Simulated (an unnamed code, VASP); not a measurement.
**Li4HN in VASP and in the unnamed code**

```
CELL_PARAMETERS angstrom
4.64230 0.00000 0.00000
-2.32115 4.02035 0.00000
0.00000 0.00000 6.37437
ATOMIC_POSITIONS crystal
Li 0.33333 0.66667 0.00000
Li 0.66667 0.33333 0.00000
Li 0.50000 0.00000 0.28300
Li 0.50000 0.50000 0.28300
Li 0.00000 0.50000 0.28300
Li 0.00000 0.50000 0.71700
Li 0.50000 0.50000 0.71700
Li 0.50000 0.00000 0.71700
H 0.00000 0.00000 0.50000
H 0.00000 0.00000 0.00000
N 0.33333 0.66667 0.50000
N 0.66667 0.33333 0.50000
```

Alike in both runs: task relaxation of cell and atoms; functional PBE; k mesh 6 × 6 × 4; occupations gaussian, width 0.1 eV; no spin polarisation.

|  | VASP | unnamed code |
| --- | --- | --- |
| version | VASP 6.6.1 | unnamed code |
| potentials or method | VASP PAW PBE potentials, release 64 (Li_sv, H, N), cutoff 600 eV | scalar-relativistic, plane waves, PAW |
| valence electrons in the cell | 36 | 36 |

The unnamed code gave:

- gap on the k mesh at the Fermi level, each at its own relaxed structure (eV): none
- relaxed volume (Å³/atom): 16.99
- relaxed length of the cell vector where the two differ most in proportion (Å): 7.730

Task: What did VASP give for the same quantities?

Result: gap on the k mesh at the Fermi level, each at its own relaxed structure (eV): none; relaxed volume (Å³/atom): 15.31; relaxed length of the cell vector where the two differ most in proportion (Å): 7.302.

A gap of «none» marks a metal or a gap that the smearing closes. One of these differences is far larger than is usual between the two programs; its cause wasn't traced.

Noted on VASP's run: the cutoff is under 1.25 times that of the potentials, so the pressure is a little rough; the volume moved by over 15 %.

Cost of the runs:

|  | VASP | unnamed code |
| --- | --- | --- |
| wall time | not given | 64 s |
| run on | 1 core | 1 thread |
| processor | Intel Xeon 6975P-C (Granite Rapids) | Arm Neoverse V1 |
| launch command | `mpirun -np 1 vasp_std > vasp.out` | `dft run input.yaml --threads 1 --pin off --max-ram 2560MiB --backend cpu --events-out ev --progress --plain --runs-dir out` |

Each run was timed once on a host shared with other jobs, which can slow it. The unnamed code's time covers its whole relaxation, of 10 steps. The unnamed code was a development build.
